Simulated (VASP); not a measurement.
# NbH2 (Fm-3m) in VASP: relaxation of cell and atoms with PBEsol

Aim: the relaxation of cell and atoms of NbH2 with PBEsol.

All numbers are computed with VASP 6.6.1; they aren't measurements. Logs are shortened: lines on timing, memory, paths and dates and some standing lists are left out, and cuts for length are marked.

## 1. The cell of the first run

Symmetry: Fm-3m, No. 225, cubic system. The conventional cell has a = 4.563 Å, b = 4.563 Å, c = 4.563 Å, α = 90.00°, β = 90.00°, γ = 90.00°. Nb (site symmetry m-3m) has 8 H at 1.98 Å within 2.6 Å. Within 2.6 Å of H (site symmetry -43m) lie 4 Nb at 1.98 Å and 6 H at 2.28 Å.

## 2. Relaxation of cell and atoms, PBEsol

Contents of INCAR:

```
PREC     = Accurate       # precision mode
ENCUT    = 500            # plane-wave cutoff, eV
EDIFF    = 1E-7           # SCF threshold, eV
ISMEAR   = -1             # smearing method
SIGMA    = 0.05           # smearing width, eV
LREAL    = False          # projectors in reciprocal space
LASPH    = True           # aspherical terms in the spheres
NELM     = 120            # most SCF steps
ALGO     = Normal         # electronic algorithm
ISIF     = 3              # what is computed and relaxed
LWAVE    = False          # write WAVECAR
LCHARG   = False          # write CHGCAR
GGA      = PS             # functional
IBRION   = 2              # ionic algorithm
NSW      = 100            # ionic steps
EDIFFG   = -0.002         # ionic threshold
GGA_COMPAT= False        
NELMIN   = 4
```

Contents of KPOINTS:

```
Automatic mesh
0
Gamma
  12 12 12
```

Contents of POSCAR:

```
NbH2
1.0
    2.2815000000      2.2815000000      0.0000000000
   -2.2815000000      2.2815000000      0.0000000000
    0.0000000000      2.2815000000      2.2815000000
Nb H
1 2
Direct
    0.0000000000      0.0000000000      0.0000000000
    0.2500000000      0.7500000000      0.5000000000
    0.7500000000      0.2500000000      0.5000000000
```

Potentials or basis: VASP PAW PBE potentials, release 64 (Nb_sv, H).

On the command line:

```
$ cat potpaw_PBE.64/Nb_sv/POTCAR potpaw_PBE.64/H/POTCAR > POTCAR
$ mpirun -np 1 vasp_std > vasp.out
```

OUTCAR:

```text
PREC = Accurate
   ENCUT = 500
   EDIFF = 1E-7
   ISMEAR = -1
   LREAL = False
   LASPH = True
   NELM = 120
   ISIF = 3
   GGA = PS
   IBRION = 2
   NSW = 100
   EDIFFG = -0.002
   NELMIN = 4

 ion  position               nearest neighbor table
   1  0.000  0.000  0.000-
   2  0.250  0.750  0.500-
   3  0.750  0.250  0.500-

  LATTYP: Found a face centered cubic cell.
 ALAT       =     4.5630000000

  Lattice vectors:

 A1 = (   0.0000000000,   2.2815000000,   2.2815000000)
 A2 = (   2.2815000000,   0.0000000000,   2.2815000000)
 A3 = (   2.2815000000,   2.2815000000,   0.0000000000)

Analysis of symmetry for initial positions (statically):
=====================================================================
 Subroutine PRICEL returns:
 Original cell was already a primitive cell.

 Routine SETGRP: Setting up the symmetry group for a
 face centered cubic supercell.

 Subroutine GETGRP returns: Found 48 space group operations
 (whereof 48 operations were pure point group operations)
 out of a pool of 48 trial point group operations.

The static configuration has the point symmetry O_h .

Analysis of symmetry for dynamics (positions and initial velocities):
=====================================================================
 Subroutine PRICEL returns:
 Original cell was already a primitive cell.

 Routine SETGRP: Setting up the symmetry group for a
 face centered cubic supercell.

 Subroutine GETGRP returns: Found 48 space group operations
 (whereof 48 operations were pure point group operations)
 out of a pool of 48 trial point group operations.

The dynamic configuration has the point symmetry O_h .

 Subroutine INISYM returns: Found 48 space group operations
 (whereof 48 operations are pure point group operations),
 and found     1 'primitive' translations

----------------------------------------------------------------------------------------

                                     Primitive cell

  volume of cell :      23.7515

  direct lattice vectors                    reciprocal lattice vectors
     2.281500000  2.281500000  0.000000000     0.219154065  0.219154065 -0.219154065
    -2.281500000  2.281500000  0.000000000    -0.219154065  0.219154065 -0.219154065
     0.000000000  2.281500000  2.281500000     0.000000000  0.000000000  0.438308131

  length of vectors
     3.226528243  3.226528243  3.226528243     0.379585976  0.379585976  0.438308131

  position of ions in fractional coordinates (direct lattice)
     0.000000000  0.000000000  0.000000000
     0.250000000  0.750000000  0.500000000
     0.750000000  0.250000000  0.500000000

[... 66 lines left out ...]
   NGXF,Y,Z  is equivalent  to a cutoff of  24.73, 24.73, 24.73 a.u.
 SYSTEM =  unknown system
   PREC   = accura    normal or accurate (medium, high low for compatibility)
   ISTART =      0    job   : 0-new  1-cont  2-samecut
   ICHARG =      2    charge: 1-file 2-atom 10-const
   ISPIN  =      1    spin polarized calculation?
   LNONCOLLINEAR =      F non collinear calculations
   LSORBIT =      F    spin-orbit coupling
   LASPH  =      T    aspherical Exc in radial PAW
   ENCUT  =  500.0 eV  36.75 Ry    6.06 a.u.   5.88  5.88  5.88*2*pi/ulx,y,z
   NELM   =    120;   NELMIN=  4; NELMDL= -5     # of ELM steps
   EDIFF  = 0.1E-06   stopping-criterion for ELM
   LREAL  =      F    real-space projection
   EDIFFG = -.2E-02   stopping-criterion for IOM
   NSW    =    100    number of steps for IOM
   IBRION =      2    ionic relax: 0-MD 1-quasi-New 2-CG
   NFREE  =      1    steps in history (QN), initial steepest desc. (CG)
   ISIF   =      3    stress and relaxation
   ISYM   =      2    0-nonsym 1-usesym 2-fastsym
   POTIM  = 0.5000    time-step for ionic-motion
   TEBEG  =    0.0;   TEEND  =   0.0 temperature during run
   PSTRESS=    0.0 pullay stress
   NELECT =      15.0000    total number of electrons
   NUPDOWN=      -1.0000    fix difference up-down
   EMIN   =  10.00;   EMAX   =-10.00  energy-range for DOS
   EFERMI =   0.00;   METHOD = LEGACY
   ISMEAR =    -1;   SIGMA  =   0.05  broadening in eV -4-tet -1-fermi 0-gaus
   EFERMI_NEDOS =   21; number of points for ismear=-14 and -15
   IALGO  =     38    algorithm
   IMIX   =      4    mixing-type and parameters
     AMIX     =   0.40;   BMIX     =  1.00
     AMIX_MAG =   1.60;   BMIX_MAG =  1.00
  volume/ion in A,a.u.               =       7.92        53.43
  Fermi-wavevector in a.u.,A,eV,Ry     =   1.404564  2.654241 26.841563  1.972799
  Thomas-Fermi vector in A             =   2.527113
   LORBIT       =      0    0 simple, 1 ext, 2 COOP (PROOUT), +10 PAW based schemes
   GGA     = PS    functional components
   LHFCALC =     F    Hartree Fock is set to
   AEXX    =    0.0000 exact exchange contribution
   IVDW    =     0    specifies the selected vdW correction
   LEPSILON=     F    determine dielectric tensor
   LRPA    =     F    only Hartree local field effects (RPA)
 conjugate gradient relaxation of ions
 non-spin polarized calculation
  energy-cutoff  :      500.00
  volume of cell :       23.75
 maximum number of plane-waves:       620
   NGX = 11   NGY = 11   NGZ = 11

--------------------------------------- Ionic step        1  -------------------------------------------

 number of electron      15.0000000 magnetization

 Free energy of the ion-electron system (eV)
  ---------------------------------------------------
  ext. energy  EPLUGINS =         0.00000000
  ---------------------------------------------------
  free energy    TOTEN  =       -18.49038531 eV

  energy without entropy =      -18.48082735  energy(sigma->0) =      -18.48560633

 E-fermi :   9.8583     XC(G=0): -12.1634

 val. band max:        9.8371697783   @ k =  -0.2500   0.1667   0.0000
 cond. band min:       9.8735493639   @ k =  -0.1667   0.1667   0.0000
 fundamental gap:      0.0363795857
 Fermi energy:         9.8582725812

 k-point     1 :       0.0000    0.0000    0.0000
  band No.  band energies     occupation
      1     -45.4722      2.00000
      2     -21.2679      2.00000
      3     -21.2679      2.00000
      4     -21.2679      2.00000
      5      -0.8378      2.00000
      6       8.4786      2.00000
      7       8.4786      2.00000
      8       8.4786      2.00000
      9       8.7769      2.00000
     10      11.1078      0.00000
     11      11.1078      0.00000
[... 395 lines left out ...]
--------------------------------------- Ionic step        3  -------------------------------------------

 number of electron      14.9999998 magnetization

 Free energy of the ion-electron system (eV)
  ---------------------------------------------------
  ext. energy  EPLUGINS =         0.00000000
  ---------------------------------------------------
  free energy    TOTEN  =       -18.50433776 eV

  energy without entropy =      -18.49517631  energy(sigma->0) =      -18.49975703

 E-fermi :  10.2633     XC(G=0): -12.3210

 val. band max:       10.2410089443   @ k =  -0.2500   0.1667   0.0000
 cond. band min:      10.2689786874   @ k =  -0.1667   0.1667   0.0000
 fundamental gap:      0.0279697431
 Fermi energy:        10.2632858340

 k-point     1 :       0.0000    0.0000    0.0000
  band No.  band energies     occupation
      1     -45.0300      2.00000
      2     -20.7993      2.00000
      3     -20.7993      2.00000
      4     -20.7993      2.00000
      5      -0.6111      2.00000
      6       8.8294      2.00000
      7       8.8294      2.00000
      8       8.8294      2.00000
      9       9.1325      2.00000
     10      11.5722      0.00000
     11      11.5722      0.00000
[... 352 lines left out ...]
  FREE ENERGIE OF THE ION-ELECTRON SYSTEM (eV)
  ---------------------------------------------------
  free  energy   TOTEN  =       -18.5043377606 eV

  energy  without entropy=      -18.4951763079  energy(sigma->0) =      -18.49975703

 reached required accuracy - stopping structural energy minimisation
```

Wall time 35 s (1 thread of Intel Xeon 8481C, shared host); peak memory 0.16 GiB.

What came out:

```
Free energy                           : -18.5043 eV
Relaxed volume                        : 7.67 Å³/atom
Relaxed cell                          : a = 3.192 Å, b = 3.192 Å, c = 3.192 Å, α = 60.00°, β = 60.00°, γ = 90.00°
Space group after relaxing (to 0.1 Å) : Fm-3m (No. 225)
Energy gained by relaxing             : 4.7 meV/atom
Ionic steps                           : 3
Pressure after relaxing               : 0.0 GPa
Band gap on the k mesh                : zero (an odd number of electrons rules out a gap without spin polarisation)
```

Step by step:
| step | energy change (eV) | largest force (eV/Å) | pressure (GPa) | volume (Å³) |
| --- | --- | --- | --- | --- |
| 1 | 0.0000 | 0.0000 | -5.81 | 23.75 |
| 2 | -0.0126 | 0.0000 | 1.95 | 22.78 |
| 3 | -0.0140 | 0.0000 | 0.01 | 23.00 |

Final structure:
```
Nb H
1.0
     2.25726    2.25726    0.00000
    -2.25726    2.25726    0.00000
     0.00000    2.25726    2.25726
Nb H
1 2
Direct
  0.00000 0.00000 0.00000
  0.25000 0.75000 0.50000
  0.75000 0.25000 0.50000
```

Caveat: the PAW data sets were made with another functional, which shifts forces and pressure a little; an odd number of electrons without spin polarisation forces a metal; a magnetic or distorted state may lie lower.

The gap in the log of VASP goes by the Fermi energy; the results here count the filled bands.